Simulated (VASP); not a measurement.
Here is a VASP 6.6.1 calculation.

Contents of INCAR:

```
SYSTEM = BaTlN
PREC = Accurate ; ENCUT = 600
EDIFF = 1E-7 ; ISMEAR = 0
SIGMA = 0.15 ; LREAL = .FALSE.
LASPH = .TRUE. ; NELM = 120
ALGO = Normal ; ISIF = 3
LWAVE = .FALSE. ; LCHARG = .FALSE.
GGA = PE ; IBRION = 2
NSW = 36 ; EDIFFG = -0.08
GGA_COMPAT = .FALSE. ; NELMIN = 4
```

KPOINTS

```
Automatic mesh
0
G
  4 4 4
  0 0 0
```

POSCAR

```
BaTlN
1.0
   -2.4071305600      2.4071305600      3.8359859800
    2.4071305600     -2.4071305600      3.8359859800
    2.4071305600      2.4071305600     -3.8359859800
Ba Tl N
1 1 1
Direct
    0.2613375000      0.2613375000      0.0000000000
    0.6965050800      0.6965050800      0.0000000000
    0.9751851900      0.9751851900      0.0000000000
```

Potentials or basis: VASP PAW PBE potentials, release 64 (Ba_sv, Tl_d, N).

Launch:

```sh
$ cat potpaw_PBE.64/Ba_sv/POTCAR potpaw_PBE.64/Tl_d/POTCAR potpaw_PBE.64/N/POTCAR > POTCAR
$ mpirun -np 1 vasp_std > vasp.out
```

Q: Estimate the space group after relaxing (to 0.1 Å).

A: I4mm (No. 107).

Q: Estimate the relaxed cell.

A: a = 5.405 Å, b = 5.405 Å, c = 5.405 Å, α = 123.85°, β = 123.85°, γ = 83.46°.

Q: Predict the relaxed volume.

A: 34.80 Å³/atom.

Q: What does it give for the band gap on the k mesh?

A: 0.55 eV (least direct gap 1.00 eV).

Forces on the atoms (eV/Å):
```
Ba   0.000  0.000 -0.030
Tl   0.000  0.000  0.050
N    0.000  0.000 -0.020
```

Caveat: the volume moved by over 15 % at a fixed basis, so the end points are rough; spin-orbit coupling is left out, which moves the levels of the heavy elements; the relaxation stopped at a loose force limit of 0.08 eV/Å, so its end isn't a converged minimum. A k mesh can miss the band edges.

The PBE cell relaxation behind this (3 atoms in its input) needed 5.7 min (wall time) on one MPI rank of Intel Xeon 8481C. The host was shared with other jobs, which can slow a run.
